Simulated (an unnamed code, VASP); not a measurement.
**B3Br in VASP and in the unnamed code**

```xyz
8
Lattice="2.1391 1.2350 8.2856 -2.1391 1.2350 8.2856 0.0000 -2.4700 8.2856" Properties=species:S:1:pos:R:3 pbc="T T T"
B    -1.1706   -1.0579   12.7799
B    -0.3309    1.5428   12.7799
B     1.5015   -0.4848   12.7799
B     1.1706    1.0579   12.0768
B     0.3309   -1.5428   12.0768
B    -1.5015    0.4848   12.0768
Br    0.0000    0.0000   14.8005
Br    0.0000    0.0000   10.0561
```

Alike in both runs: functional PBE; k mesh 6 × 6 × 6; occupations gaussian, width 0.02 eV; no spin polarisation.

The unnamed code relaxed the structure, and its values are those at the end. VASP's run is a single point on that final structure, the one shown.

|  | VASP | unnamed code |
| --- | --- | --- |
| version | VASP 6.6.1 | unnamed code |
| potentials or method | VASP PAW PBE potentials, release 64 (B, Br) | scalar-relativistic, plane waves, PAW |
| plane-wave cutoff (eV) | 520 | 420 |
| valence electrons in the cell | 32 | 32 |

|  | VASP | unnamed code | unnamed code less VASP |
| --- | --- | --- | --- |
| gap on the k mesh at the Fermi level (eV) | 0.97 | 0.97 | 0.000 |
| least direct gap on the mesh (eV) | 1.04 | 1.04 | -0.001 |
| pressure (GPa) | 0.0 | 0.0 | -0.02 |
| rms of the force components (eV/Å) | 0.005 | 0.003 | -0.0025 |

The functional is the same, so the differences come from potentials, cutoffs and numerics.

Time and hardware:

- unnamed code: 54 s of wall time on 1 thread of an Intel Xeon Platinum 8259CL (Skylake/Cascade Lake), started by `dft run input.yaml --threads 1 --pin off --max-ram 2560MiB --backend cpu --events-out ev --progress --plain --runs-dir out`.

Each time is that of a single run on a shared host, so it is rough. The unnamed code's time covers its whole relaxation, of 5 steps. The unnamed code was a development build. These times show the scale of the cost.
